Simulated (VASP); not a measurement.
# WSeS (v_hb.b) in VASP: single point with PBEsol+D3(BJ)

Aim: the single point of WSeS (v_hb.b) with PBEsol+D3(BJ).

All numbers are computed with VASP 6.6.1; they aren't measurements. Logs are shortened: lines on timing, memory, paths and dates and some standing lists are left out, and cuts for length are marked.

## (1) The cell of the first run

The cell holds a slab with vacuum, 3 atoms: a = 3.181 Å, b = 3.181 Å, c = 24.540 Å, α = 90.00°, β = 90.00°, γ = 120.00°.

## (2) Single point, PBEsol+D3(BJ)

Contents of INCAR:

```
PREC = Accurate
ENCUT = 400
EDIFF = 1E-6
ISMEAR = 0
SIGMA = 0.04
LREAL = F
LASPH = T
NELM = 120
ALGO = Normal
ISIF = 2
LWAVE = F
LCHARG = F
LDIPOL = T
IDIPOL = 3
DIPOL = 0.5 0.5 0.618
GGA = PS
IVDW = 12
NBANDS = 20
GGA_COMPAT = F
NELMDL = -8
```

Contents of KPOINTS:

```
regular mesh
0
Gamma
  12 12 1
```

Contents of POSCAR:

```
WSeS
1.0
    3.1812229989      0.0000000000      0.0000000000
   -1.5906114995      2.7550199321      0.0000000000
    0.0000000000      0.0000000000     24.5400000000
S W Se
1 1 1
Direct
    0.0000000000      0.0000000000      0.5534791260
    0.3333333333      0.6666666667      0.6159778564
    0.0000000000      0.0000000000      0.6857830147
```

Potentials or basis: VASP PAW PBE potentials, release 64 (S, W_sv, Se).

Run with:

```console
> cat potpaw_PBE.64/S/POTCAR potpaw_PBE.64/W_sv/POTCAR potpaw_PBE.64/Se/POTCAR > POTCAR
> mpirun -np 1 vasp_std > vasp.out
```

OUTCAR:

```text
PREC = Accurate
   ENCUT = 400
   EDIFF = 1E-6
   ISMEAR = 0
   LREAL = F
   LASPH = T
   NELM = 120
   ISIF = 2
   GGA = PS
   IVDW = 12
   NELMDL = -8
 IVDW          = 12

 ion  position               nearest neighbor table
   1  0.000  0.000  0.553-   2 2.39   2 2.39   2 2.39
   2  0.333  0.667  0.616-   1 2.39   1 2.39   1 2.39   3 2.51   3 2.51   3 2.51
   3  0.000  0.000  0.686-   2 2.51   2 2.51   2 2.51

  LATTYP: Found a hexagonal cell.
 ALAT       =     3.1812229989
 C/A-ratio  =     7.7140143927

  Lattice vectors:

 A1 = (   3.1812229989,   0.0000000000,   0.0000000000)
 A2 = (  -1.5906114995,   2.7550199321,   0.0000000000)
 A3 = (   0.0000000000,   0.0000000000,  24.5400000000)

Analysis of symmetry for initial positions (statically):
=====================================================================
 Subroutine PRICEL returns:
 Original cell was already a primitive cell.

 Routine SETGRP: Setting up the symmetry group for a
 hexagonal supercell.

 Subroutine GETGRP returns: Found  6 space group operations
 (whereof  6 operations were pure point group operations)
 out of a pool of 24 trial point group operations.

The static configuration has the point symmetry C_3v.

Analysis of symmetry for dynamics (positions and initial velocities):
=====================================================================
 Subroutine PRICEL returns:
 Original cell was already a primitive cell.

 Routine SETGRP: Setting up the symmetry group for a
 hexagonal supercell.

 Subroutine GETGRP returns: Found  6 space group operations
 (whereof  6 operations were pure point group operations)
 out of a pool of 24 trial point group operations.

The dynamic configuration has the point symmetry C_3v.

 Subroutine INISYM returns: Found  6 space group operations
 (whereof  6 operations are pure point group operations),
 and found     1 'primitive' translations

----------------------------------------------------------------------------------------

                                     Primitive cell

  volume of cell :     215.0767

  direct lattice vectors                    reciprocal lattice vectors
     3.181222999  0.000000000  0.000000000     0.314344515  0.181486890  0.000000000
    -1.590611500  2.755019932  0.000000000     0.000000000  0.362973780  0.000000000
     0.000000000  0.000000000 24.540000000     0.000000000  0.000000000  0.040749796

  length of vectors
     3.181222999  3.181222999 24.540000000     0.362973780  0.362973780  0.040749796

  position of ions in fractional coordinates (direct lattice)
     0.000000000  0.000000000  0.553479126
     0.333333333  0.666666667  0.615977856
     0.000000000  0.000000000  0.685783015

  ion indices of the primitive-cell ions
   primitive index   ion index
                 1           1
                 2           2
                 3           3

----------------------------------------------------------------------------------------

 KPOINTS: regular mesh

Automatic generation of k-mesh.
 Grid dimensions read from file:
 generate k-points for:   12   12    1

 Generating k-lattice:

  Cartesian coordinates                     Fractional coordinates (reciprocal lattice)
     0.026195376  0.015123908  0.000000000     0.083333333  0.000000000  0.000000000
     0.000000000  0.030247815  0.000000000     0.000000000  0.083333333  0.000000000
     0.000000000  0.000000000  0.040749796     0.000000000  0.000000000  1.000000000

  Length of vectors
     0.030247815  0.030247815  0.040749796

  Shift w.r.t. Gamma in fractional coordinates (k-lattice)
     0.000000000  0.000000000  0.000000000

 Subroutine IBZKPT returns following result:
 ===========================================

 Found     19 irreducible k-points:

 Following reciprocal coordinates:
            Coordinates               Weight
  0.000000  0.000000  0.000000      1.000000
  0.083333  0.000000  0.000000      6.000000
  0.166667  0.000000  0.000000      6.000000
  0.250000  0.000000  0.000000      6.000000
  0.333333  0.000000  0.000000      6.000000
  0.416667  0.000000  0.000000      6.000000
[... 11 lines left out ...]
  0.333333  0.250000  0.000000     12.000000
  0.333333  0.333333  0.000000      2.000000
   k-points           NKPTS =     19   k-points in BZ     NKDIM =     19   number of bands    NBANDS=     20
   number of dos      NEDOS =    301   number of ions     NIONS =      3
   total plane-waves  NPLWV =  92160
   dimension x,y,z NGX =    24 NGY =   24 NGZ =  160
   dimension x,y,z NGXF=    48 NGYF=   48 NGZF=  320
   ions per type =               1   1   1
   NGX,Y,Z   is equivalent  to a cutoff of  12.54, 12.54, 10.84 a.u.
   NGXF,Y,Z  is equivalent  to a cutoff of  25.08, 25.08, 21.68 a.u.
 SYSTEM =  unknown system
   PREC   = accura    normal or accurate (medium, high low for compatibility)
   ISTART =      0    job   : 0-new  1-cont  2-samecut
   ICHARG =      2    charge: 1-file 2-atom 10-const
   ISPIN  =      1    spin polarized calculation?
   LNONCOLLINEAR =      F non collinear calculations
   LSORBIT =      F    spin-orbit coupling
   LASPH  =      T    aspherical Exc in radial PAW
   ENCUT  =  400.0 eV  29.40 Ry    5.42 a.u.   5.19  5.19 40.02*2*pi/ulx,y,z
   NELM   =    120;   NELMIN=  2; NELMDL= -8     # of ELM steps
   EDIFF  = 0.1E-05   stopping-criterion for ELM
   LREAL  =      F    real-space projection
   EDIFFG = 0.1E-04   stopping-criterion for IOM
   NSW    =      0    number of steps for IOM
   IBRION =     -1    ionic relax: 0-MD 1-quasi-New 2-CG
   NFREE  =      0    steps in history (QN), initial steepest desc. (CG)
   ISIF   =      2    stress and relaxation
   ISYM   =      2    0-nonsym 1-usesym 2-fastsym
   POTIM  = 0.5000    time-step for ionic-motion
   TEBEG  =    0.0;   TEEND  =   0.0 temperature during run
   PSTRESS=    0.0 pullay stress
   NELECT =      26.0000    total number of electrons
   NUPDOWN=      -1.0000    fix difference up-down
   EMIN   =  10.00;   EMAX   =-10.00  energy-range for DOS
   EFERMI =   0.00;   METHOD = LEGACY
   ISMEAR =     0;   SIGMA  =   0.04  broadening in eV -4-tet -1-fermi 0-gaus
   EFERMI_NEDOS =   21; number of points for ismear=-14 and -15
   IALGO  =     38    algorithm
   IMIX   =      4    mixing-type and parameters
     AMIX     =   0.40;   BMIX     =  1.00
     AMIX_MAG =   1.60;   BMIX_MAG =  1.00
  volume/ion in A,a.u.               =      71.69       483.80
  Fermi-wavevector in a.u.,A,eV,Ry     =   0.809471  1.529679  8.915134  0.655244
  Thomas-Fermi vector in A             =   1.918468
   LORBIT       =      0    0 simple, 1 ext, 2 COOP (PROOUT), +10 PAW based schemes
   GGA     = PS    functional components
   LHFCALC =     F    Hartree Fock is set to
   AEXX    =    0.0000 exact exchange contribution
   IVDW    =    12    specifies the selected vdW correction
   LEPSILON=     F    determine dielectric tensor
   LRPA    =     F    only Hartree local field effects (RPA)
 non-spin polarized calculation
 Gauss-broadening in eV      SIGMA  =   0.04
  energy-cutoff  :      400.00
  volume of cell :      215.08
 maximum number of plane-waves:      3929
 NGX is ok and might be reduce to    24
   NGX = 11   NGY = 11   NGZ = 81

 dipolmoment           0.000000      0.000000      0.000017 electrons x Angstroem

 number of electron      26.0000002 magnetization

 dipolmoment           0.000000      0.000000     -0.033331 electrons x Angstroem

 Free energy of the ion-electron system (eV)
  ---------------------------------------------------
  ext. energy  EPLUGINS =         0.00000000
  ---------------------------------------------------
  free energy    TOTEN  =       -24.20438427 eV

  energy without entropy =      -24.20438427  energy(sigma->0) =      -24.20438427

 E-fermi :  -2.0167     XC(G=0):  -3.2750

 val. band max:       -2.3447617757   @ k =   0.3333   0.3333   0.0000
 cond. band min:      -0.5396959885   @ k =   0.1667   0.1667   0.0000
 fundamental gap:      1.8050657872
 Fermi energy:        -2.0167449411

 k-point     1 :       0.0000    0.0000    0.0000
  band No.  band energies     occupation
      1     -76.1956      2.00000
      2     -40.4924      2.00000
      3     -40.2893      2.00000
      4     -40.2893      2.00000
      5     -17.3626      2.00000
      6     -15.7786      2.00000
[... 12 lines left out ...]
     19       2.9596      0.00000
     20       3.1045      0.00000

 k-point     2 :       0.0833    0.0000    0.0000
  band No.  band energies     occupation
      1     -76.1944      2.00000
      2     -40.4881      2.00000
      3     -40.3125      2.00000
      4     -40.2947      2.00000
      5     -17.2445      2.00000
      6     -15.7249      2.00000
[... 12 lines left out ...]
     19       3.2133      0.00000
     20       3.2523      0.00000

 k-point     3 :       0.1667    0.0000    0.0000
  band No.  band energies     occupation
      1     -76.1913      2.00000
      2     -40.4764      2.00000
      3     -40.3754      2.00000
      4     -40.3093      2.00000
      5     -16.9059      2.00000
      6     -15.5721      2.00000
[... 12 lines left out ...]
     19       3.6413      0.00000
     20       3.6936      0.00000

 k-point     4 :       0.2500    0.0000    0.0000
  band No.  band energies     occupation
      1     -76.1870      2.00000
      2     -40.4612      2.00000
      3     -40.4592      2.00000
      4     -40.3293      2.00000
      5     -16.3956      2.00000
      6     -15.3462      2.00000
[... 314 lines left out ...]
 k-point    18 :       0.3333    0.2500    0.0000
  band No.  band energies     occupation
      1     -76.1769      2.00000
      2     -40.5681      2.00000
      3     -40.4669      2.00000
      4     -40.4219      2.00000
      5     -14.8424      2.00000
      6     -14.6541      2.00000
[... 12 lines left out ...]
     19       5.2559      0.00000
     20       6.5652      0.00000

 k-point    19 :       0.3333    0.3333    0.0000
  band No.  band energies     occupation
      1     -76.1763      2.00000
      2     -40.5413      2.00000
      3     -40.5078      2.00000
      4     -40.4197      2.00000
      5     -14.7434      2.00000
      6     -14.5961      2.00000
[... 12 lines left out ...]
     19       4.6381      0.00000
     20       6.8482      0.00000

------------------------ aborting loop because EDIFF is reached ----------------------------------------

 vacuum level on the upper side and lower side of the slab       (xc-potential included)        -0.349         0.327

 Edisp (eV)   -0.81787

 E8    (eV) :    -0.5614

  FORCE on cell =-STRESS in cart. coord.  units (eV):
  Direction    XX          YY          ZZ          XY          YZ          ZX
  --------------------------------------------------------------------------------------
  -------------------------------------------------------------------------------------
  Total       0.16570     0.16570     0.31792    -0.00000    -0.00000     0.00000
  in kB       1.23434     1.23434     2.36830    -0.00000    -0.00000     0.00000
  external pressure =        1.61 kB  Pullay stress =        0.00 kB

 VOLUME and BASIS-vectors are now :
 -----------------------------------------------------------------------------
  energy-cutoff  :      400.00
  volume of cell :      215.08
      direct lattice vectors                 reciprocal lattice vectors
     3.181222999  0.000000000  0.000000000     0.314344515  0.181486890  0.000000000
    -1.590611500  2.755019932  0.000000000     0.000000000  0.362973780  0.000000000
     0.000000000  0.000000000 24.540000000     0.000000000  0.000000000  0.040749796

 POSITION                                       TOTAL-FORCE (eV/Angst)
 -----------------------------------------------------------------------------------
      0.00000      0.00000     13.58238        -0.000000      0.000000     -0.142931
     -0.00000      1.83668     15.11610         0.000000      0.000000      0.068014
      0.00000      0.00000     16.82912        -0.000000      0.000000      0.074917
 -----------------------------------------------------------------------------------
    total drift:                                0.000000      0.000000      0.000001

  FREE ENERGIE OF THE ION-ELECTRON SYSTEM (eV)
  ---------------------------------------------------
  free  energy   TOTEN  =       -25.0222524266 eV

  energy  without entropy=      -25.0222524266  energy(sigma->0) =      -25.02225243

 vacuum level on the upper side and lower side of the slab         2.666         3.364
```

It took 60 s on 1 thread of Intel Xeon Platinum 8559C (Emerald Rapids), shared host; peak memory 0.31 GiB.

Results:

```yaml
Free_energy: -25.0223 eV
Largest_force: 0.143 eV/Å
Band_gap_on_the_k_mesh: 1.81 eV, indirect (least direct gap 1.93 eV)
Dispersion_energy_per_atom: -0.273 eV
```

Forces in eV/Å, atoms in the order of the input:
```
S    0.000  0.000 -0.143
W    0.000  0.000  0.068
Se   0.000  0.000  0.075
```

Caveat: the PAW data sets were made with another functional, which shifts forces and pressure a little; spin-orbit coupling is left out, which moves the levels of the heavy elements.
